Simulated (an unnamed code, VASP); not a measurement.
Two plane-wave programs on MoS2

The input INCAR:

```
ALGO = Fast ; EDIFF = 1E-6
ENCUT = 520 ; GGA = PE
ISIF = 2 ; ISMEAR = 0
IVDW = 12 ; LASPH = True
LCHARG = True ; LELF = True
LREAL = False ; LVHAR = True
LWAVE = False ; NBANDS = 20
NELM = 60 ; PREC = Accurate
SIGMA = 0.15
```

KPOINTS

```
k-points
0
Gamma
  15 15 15
```

Contents of POSCAR:

```
MoS2
1.0
    1.5671157387      0.9047746936      5.9549887142
   -1.5671157387      0.9047746936      5.9549887142
    0.0000000000     -1.8095493872      5.9549887142
Mo S
1 2
Direct
    0.0504931016     -0.0224263800     -0.0280667216
    0.6808119154      0.7899295739      0.7983698541
    0.1680710198      0.2771886783      0.2856289585
```

Input for the unnamed code:

```yaml
crystal:
  lattice:
    - [1.5671157387, 0.9047746936, 5.9549887142]
    - [-1.5671157387, 0.9047746936, 5.9549887142]
    - [0.0, -1.8095493872, 5.9549887142]
  atoms:
    - { symbol: Mo, position: [0.0504931016, -0.02242638, -0.0280667216] }
    - { symbol: S, position: [0.6808119154, 0.7899295739, 0.7983698541] }
    - { symbol: S, position: [0.1680710198, 0.2771886783, 0.2856289585] }
basis:
  ecutwfc: 420
kpoints:
  mp_grid: { grid: [15, 15, 15] }
hamiltonian:
  xc: pbe
  pseudopotentials: { kind: paw, paw: { folder: soft_1 } }
  dispersion: d3bj
scf:
  occupations: { method: gaussian, width: 0.15 }
output:
  forces: true
  stress: true
  eigenvalues: true
```

Change from the starting cell: mode 4 frozen in at -0.171 Å and mode 5 at -0.114 Å (largest displacements).

Alike in both runs: task single point; functional PBE; dispersion D3(BJ); k mesh 15 × 15 × 15; occupations gaussian, width 0.15 eV; no spin polarisation.

|  | VASP | unnamed code |
| --- | --- | --- |
| version | VASP 6.6.1 | unnamed code |
| potentials or method | VASP PAW PBE potentials, release 64 (Mo_sv, S) | scalar-relativistic, plane waves, PAW |
| plane-wave cutoff (eV) | 520 | 420 |
| valence electrons in the cell | 26 | 26 |

VASP gave:

| Item | Value |
| --- | --- |
| gap on the k mesh at the Fermi level (eV) | none |
| pressure (GPa) | 6.0 |
| traceless stress, the component that is largest in VASP (GPa) | 4.88 |
| rms of the force components (eV/Å) | 1.710 |

Question: Estimate the unnamed code's values.

Answer: gap on the k mesh at the Fermi level (eV): none; pressure (GPa): 6.2; traceless stress, the component that is largest in VASP (GPa): 4.95; rms of the force components (eV/Å): 1.721.

Atom by atom the forces differ by 0.014 eV/Å (rms over components). A gap of «none» marks a metal or a gap that the smearing closes.

Cost of the runs:

|  | unnamed code | VASP |
| --- | --- | --- |
| wall time | 120 s | not given |
| run on | 2 threads | 1 core |
| processor | Arm Neoverse N1 | virtual AMD Turin |
| launch command | `dft run input.yaml --threads 2 --pin off --max-ram 4096MiB --backend cpu --events-out ev --progress --plain --runs-dir out` | `mpirun -np 1 vasp_std > vasp.out` |

Each time is that of a single run on a shared host, so it is rough. A time includes anything else that the run computed. The unnamed code was a development build.
